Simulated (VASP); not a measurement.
# MgI2 (R-3m) in VASP: relaxation of cell and atoms with PBE

Aim: the relaxation of cell and atoms of MgI2 with PBE.

Everything below comes from runs of VASP 6.6.1. Logs are shortened: lines on timing, memory, paths and dates and some standing lists are left out, and cuts for length are marked.

## Step 1: The cell of the first run

Symmetry: R-3m, No. 166, trigonal system. The conventional cell has a = 4.208 Å, b = 4.208 Å, c = 23.612 Å, α = 90.00°, β = 90.00°, γ = 120.00°. Within 3.9 Å of Mg (site symmetry -3m) lie 6 I at 2.95 Å. I (site symmetry 3m) has 3 Mg at 2.95 Å within 3.9 Å.

## Step 2: Relaxation of cell and atoms, PBE

Contents of INCAR:

```
SYSTEM = MgI2
PREC = Accurate ; ENCUT = 600
EDIFF = 1E-6 ; ISMEAR = 0
SIGMA = 0.02 ; LREAL = .FALSE.
LASPH = .TRUE. ; NELM = 80
ALGO = Normal ; ISIF = 3
LWAVE = .FALSE. ; LCHARG = .FALSE.
GGA = PE ; IBRION = 2
NSW = 100 ; EDIFFG = -0.01
```

Contents of KPOINTS:

```
Automatic mesh
0
G
  6 6 6
  0 0 0
```

Contents of POSCAR:

```
MgI2
1.0
    2.1041936022      1.2148567426      7.8706507037
   -2.1041936022      1.2148567426      7.8706507037
    0.0000000000     -2.4297134853      7.8706507037
Mg I
1 2
Direct
    0.0000000000      0.0000000000      0.0000000000
    0.7374803393      0.7374803393      0.7374803393
    0.2625196607      0.2625196607      0.2625196607
```

Potentials or basis: VASP PAW PBE potentials, release 64 (Mg, I).

Command:

```console
cat potpaw_PBE.64/Mg/POTCAR potpaw_PBE.64/I/POTCAR > POTCAR
mpirun -np 1 vasp_std > vasp.out
```

OUTCAR:

```text
SYSTEM = MgI2
   PREC = Accurate
   ENCUT = 600
   EDIFF = 1E-6
   ISMEAR = 0
   LREAL = .FALSE.
   LASPH = .TRUE.
   NELM = 80
   ISIF = 3
   GGA = PE
   IBRION = 2
   NSW = 100
   EDIFFG = -0.01

 ion  position               nearest neighbor table
   1  0.000  0.000  0.000-   2 2.95   3 2.95   2 2.95   2 2.95   3 2.95   3 2.95
   2  0.737  0.737  0.737-   1 2.95   1 2.95   1 2.95
   3  0.263  0.263  0.263-   1 2.95   1 2.95   1 2.95

  LATTYP: Found a trigonal (rhomboedric) cell.
 ALAT       =     8.2371506069
 COS(alpha) =     0.8694889229

  Lattice vectors:

 A1 = (   2.1041936022,   1.2148567426,   7.8706507037)
 A2 = (  -2.1041936022,   1.2148567426,   7.8706507037)
 A3 = (   0.0000000000,  -2.4297134853,   7.8706507037)

Analysis of symmetry for initial positions (statically):
=====================================================================
 Subroutine PRICEL returns:
 Original cell was already a primitive cell.

 Routine SETGRP: Setting up the symmetry group for a
 trigonal (rhombohedral) supercell.

 Subroutine GETGRP returns: Found 12 space group operations
 (whereof 12 operations were pure point group operations)
 out of a pool of 12 trial point group operations.

The static configuration has the point symmetry D_3d.

Analysis of symmetry for dynamics (positions and initial velocities):
=====================================================================
 Subroutine PRICEL returns:
 Original cell was already a primitive cell.

 Routine SETGRP: Setting up the symmetry group for a
 trigonal (rhombohedral) supercell.

 Subroutine GETGRP returns: Found 12 space group operations
 (whereof 12 operations were pure point group operations)
 out of a pool of 12 trial point group operations.

The dynamic configuration has the point symmetry D_3d.

 Subroutine INISYM returns: Found 12 space group operations
 (whereof 12 operations are pure point group operations),
 and found     1 'primitive' translations

----------------------------------------------------------------------------------------

                                     Primitive cell

  volume of cell :     120.7182

  direct lattice vectors                    reciprocal lattice vectors
     2.104193602  1.214856743  7.870650704     0.237620721  0.137190387  0.042351433
    -2.104193602  1.214856743  7.870650704    -0.237620721  0.137190387  0.042351433
     0.000000000 -2.429713485  7.870650704     0.000000000 -0.274380774  0.042351433

  length of vectors
     8.237150607  8.237150607  8.237150607     0.277630065  0.277630065  0.277630065

  position of ions in fractional coordinates (direct lattice)
     0.000000000  0.000000000  0.000000000
     0.737480339  0.737480339  0.737480339
     0.262519661  0.262519661  0.262519661

  ion indices of the primitive-cell ions
   primitive index   ion index
                 1           1
                 2           2
                 3           3

----------------------------------------------------------------------------------------

 KPOINTS: Automatic mesh

Automatic generation of k-mesh.
 Grid dimensions read from file:
 generate k-points for:    6    6    6

 Generating k-lattice:

  Cartesian coordinates                     Fractional coordinates (reciprocal lattice)
     0.039603453  0.022865064  0.007058572     0.166666667 -0.000000000  0.000000000
[... 69 lines left out ...]
   PSTRESS=    0.0 pullay stress
   NELECT =      16.0000    total number of electrons
   NUPDOWN=      -1.0000    fix difference up-down
   EMIN   =  10.00;   EMAX   =-10.00  energy-range for DOS
   EFERMI =   0.00;   METHOD = LEGACY
   ISMEAR =     0;   SIGMA  =   0.02  broadening in eV -4-tet -1-fermi 0-gaus
   EFERMI_NEDOS =   21; number of points for ismear=-14 and -15
   IALGO  =     38    algorithm
   IMIX   =      4    mixing-type and parameters
     AMIX     =   0.40;   BMIX     =  1.00
     AMIX_MAG =   1.60;   BMIX_MAG =  1.00
  volume/ion in A,a.u.               =      40.24       271.55
  Fermi-wavevector in a.u.,A,eV,Ry     =   0.834688  1.577331  9.479224  0.696703
  Thomas-Fermi vector in A             =   1.948121
   LORBIT       =      0    0 simple, 1 ext, 2 COOP (PROOUT), +10 PAW based schemes
   GGA     = PE    functional components
   LHFCALC =     F    Hartree Fock is set to
   AEXX    =    0.0000 exact exchange contribution
   IVDW    =     0    specifies the selected vdW correction
   LEPSILON=     F    determine dielectric tensor
   LRPA    =     F    only Hartree local field effects (RPA)
 conjugate gradient relaxation of ions
 non-spin polarized calculation
 Gauss-broadening in eV      SIGMA  =   0.02
  energy-cutoff  :      600.00
  volume of cell :      120.72
 maximum number of plane-waves:      4060
 NGX is ok and might be reduce to    70

--------------------------------------- Ionic step        1  -------------------------------------------

 number of electron      16.0000000 magnetization

 Free energy of the ion-electron system (eV)
  ---------------------------------------------------
  ext. energy  EPLUGINS =         0.00000000
  ---------------------------------------------------
  free energy    TOTEN  =        -7.73867196 eV

  energy without entropy =       -7.73867196  energy(sigma->0) =       -7.73867196

------------------------ aborting loop because EDIFF is reached ----------------------------------------

  FORCE on cell =-STRESS in cart. coord.  units (eV):
  Direction    XX          YY          ZZ          XY          YZ          ZX
  --------------------------------------------------------------------------------------
  -------------------------------------------------------------------------------------
  Total       -0.0452599     -0.0452599     -0.0265453      0.0000000      0.0000000      0.0000000
  in kB       -0.6006911     -0.6006911     -0.3523111      0.0000000      0.0000000      0.0000000
  external PRESSURE =      -0.5178977 kB  Pullay stress =       0.0000000 kB

 VOLUME and BASIS-vectors are now :
 -----------------------------------------------------------------------------
  energy-cutoff  :      600.00
  volume of cell :      120.72
      direct lattice vectors                 reciprocal lattice vectors
     2.104193602  1.214856743  7.870650704     0.237620721  0.137190387  0.042351433
    -2.104193602  1.214856743  7.870650704    -0.237620721  0.137190387  0.042351433
     0.000000000 -2.429713485  7.870650704     0.000000000 -0.274380774  0.042351433

 POSITION                                       TOTAL-FORCE (eV/Angst)
 -----------------------------------------------------------------------------------
      0.00000      0.00000      0.00000        -0.000000      0.000000      0.000000
      0.00000     -0.00000     17.41335         0.000000      0.000000     -0.007955
      0.00000     -0.00000      6.19860         0.000000     -0.000000      0.007955
 -----------------------------------------------------------------------------------
    total drift:                               -0.000000      0.000000     -0.000000

  FREE ENERGIE OF THE ION-ELECTRON SYSTEM (eV)
  ---------------------------------------------------
  free  energy   TOTEN  =        -7.7386719635 eV

  energy  without entropy=       -7.7386719635  energy(sigma->0) =       -7.73867196

--------------------------------------- Ionic step        2  -------------------------------------------

 number of electron      16.0000000 magnetization

 Free energy of the ion-electron system (eV)
  ---------------------------------------------------
  ext. energy  EPLUGINS =         0.00000000
  ---------------------------------------------------
  free energy    TOTEN  =        -7.73871491 eV

  energy without entropy =       -7.73871491  energy(sigma->0) =       -7.73871491

 E-fermi :   1.0112     XC(G=0):  -7.4000

 val. band max:        0.8788490016   @ k =   0.0000   0.0000   0.0000
 cond. band min:       4.4010743578   @ k =   0.5000   0.5000  -0.0000
 fundamental gap:      3.5222253562
 Fermi energy:         1.0111865919

 k-point     1 :       0.0000    0.0000    0.0000
  band No.  band energies     occupation
      1     -10.8754      2.00000
      2     -10.3400      2.00000
      3      -2.1081      2.00000
      4       0.5808      2.00000
      5       0.5920      2.00000
      6       0.5920      2.00000
      7       0.8788      2.00000
      8       0.8788      2.00000
      9       4.5968      0.00000
     10       5.7702      0.00000
     11       7.5324      0.00000
     12       7.5324      0.00000
[... 331 lines left out ...]
 k-point    24 :      -0.3333    0.5000    0.1667
  band No.  band energies     occupation
      1     -10.2624      2.00000
      2     -10.1003      2.00000
      3      -2.2765      2.00000
      4      -1.6675      2.00000
      5      -0.8197      2.00000
      6      -0.3809      2.00000
      7       0.1356      2.00000
      8       0.3687      2.00000
      9       5.0514      0.00000
     10       6.6682      0.00000
     11       7.1798      0.00000
     12       7.6137      0.00000

 [... further k-points ...]

------------------------ aborting loop because EDIFF is reached ----------------------------------------

  FORCE on cell =-STRESS in cart. coord.  units (eV):
  Direction    XX          YY          ZZ          XY          YZ          ZX
  --------------------------------------------------------------------------------------
  -------------------------------------------------------------------------------------
  Total       -0.0164964     -0.0164964     -0.0039535      0.0000000      0.0000000      0.0000000
  in kB       -0.2193535     -0.2193535     -0.0525696      0.0000000      0.0000000      0.0000000
  external PRESSURE =      -0.1637588 kB  Pullay stress =       0.0000000 kB

 VOLUME and BASIS-vectors are now :
 -----------------------------------------------------------------------------
  energy-cutoff  :      600.00
  volume of cell :      120.49
      direct lattice vectors                 reciprocal lattice vectors
     2.102662131  1.213972547  7.867290938     0.237793791  0.137290309  0.042369519
    -2.102662131  1.213972547  7.867290938    -0.237793791  0.137290309  0.042369519
     0.000000000 -2.427945094  7.867290938     0.000000000 -0.274580619  0.042369519

 POSITION                                       TOTAL-FORCE (eV/Angst)
 -----------------------------------------------------------------------------------
     -0.00000      0.00000      0.00000         0.000000     -0.000000     -0.000000
      0.00000     -0.00000     17.40553         0.000000     -0.000000      0.002481
      0.00000     -0.00000      6.19634         0.000000      0.000000     -0.002481
 -----------------------------------------------------------------------------------
    total drift:                               -0.000000      0.000000     -0.000000

  FREE ENERGIE OF THE ION-ELECTRON SYSTEM (eV)
  ---------------------------------------------------
  free  energy   TOTEN  =        -7.7387149138 eV

  energy  without entropy=       -7.7387149138  energy(sigma->0) =       -7.73871491

 reached required accuracy - stopping structural energy minimisation
```

Wall time 3.3 min (1 thread of Intel Xeon Platinum 8488C (Sapphire Rapids), shared host); peak memory 0.72 GiB.

What came out:

| Quantity | Value |
| --- | --- |
| Free energy | -7.7387 eV |
| Relaxed volume | 40.16 Å³/atom |
| Relaxed cell | a = 8.233 Å, b = 8.233 Å, c = 8.233 Å, α = 29.59°, β = 29.59°, γ = 29.59° |
| Space group after relaxing (to 0.1 Å) | R-3m (No. 166) |
| Energy gained by relaxing | 0.0 meV/atom |
| Ionic steps | 2 |
| Pressure after relaxing | 0.0 GPa |
| Band gap on the k mesh | 3.52 eV (least direct gap 3.72 eV) |

Forces on the atoms (eV/Å):
```
Mg   0.000  0.000  0.000
I    0.000  0.000  0.002
I    0.000  0.000 -0.002
```

Final structure:
```yaml
crystal:
  lattice:
    - [2.10266, 1.21397, 7.86729]
    - [-2.10266, 1.21397, 7.86729]
    - [0.00000, -2.42795, 7.86729]
  atoms:
    - { symbol: Mg, position: [0.00000, 0.00000, 0.00000] }
    - { symbol: I, position: [0.73746, 0.73746, 0.73746] }
    - { symbol: I, position: [0.26254, 0.26254, 0.26254] }
```

Caveat: spin-orbit coupling is left out, which moves the levels of the heavy elements. A k mesh can miss the band edges.
